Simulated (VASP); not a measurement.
Here is a VASP 6.6.1 calculation.

File INCAR:

```
PREC = Accurate ; ENCUT = 550
EDIFF = 1E-7 ; ISMEAR = -1
SIGMA = 0.05 ; LREAL = F
LASPH = T ; NELM = 300
ALGO = All ; ISIF = 3
LWAVE = F ; LCHARG = F
GGA = PS ; IVDW = 12
IBRION = 2 ; NSW = 60
EDIFFG = -0.01 ; GGA_COMPAT = F
NELMIN = 4 ; ISEARCH = 1
KPAR = 4
```

File KPOINTS:

```
Automatic mesh
0
Gamma
  7 7 5
```

POSCAR

```
CdS
1.0
    4.2611695877      0.0000000000      0.0000000000
   -2.1305847939      3.6902811128      0.0000000000
    0.0000000000      0.0000000000      5.8041729400
Cd S
1 1
Direct
    0.0000000000      0.0000000000      0.4426919200
    0.6666666667      0.3333333333      0.4343080800
```

Potentials or basis: VASP PAW PBE potentials, release 64 (Cd, S).

Run with:

```sh
$ cat potpaw_PBE.64/Cd/POTCAR potpaw_PBE.64/S/POTCAR > POTCAR
$ mpirun -np 4 vasp_std > vasp.out
```

Question: Estimate the relaxed volume.

Answer: 19.77 Å³/atom.

Question: What does it give for the dispersion energy per atom?

Answer: -0.339 eV.

Question: What does it give for the space group after relaxing (to 0.1 Å)?

Answer: P-6m2 (No. 187).

Forces in eV/Å, atoms in the order of the input:
```
Cd   0.000  0.000 -0.005
S    0.000  0.000  0.005
```

Caveat: the volume moved by over 15 % at a fixed basis, so the end points are rough; the relaxation moved the vacuum too, so the length across it says nothing of the material; the PAW data sets were made with another functional, which shifts forces and pressure a little.

Timing: the PBEsol+D3(BJ) cell relaxation behind this (2 atoms in its input) took 9.4 min (wall time) on 4 MPI ranks of Intel Xeon 6975P-C (Granite Rapids). The host was shared with other jobs.
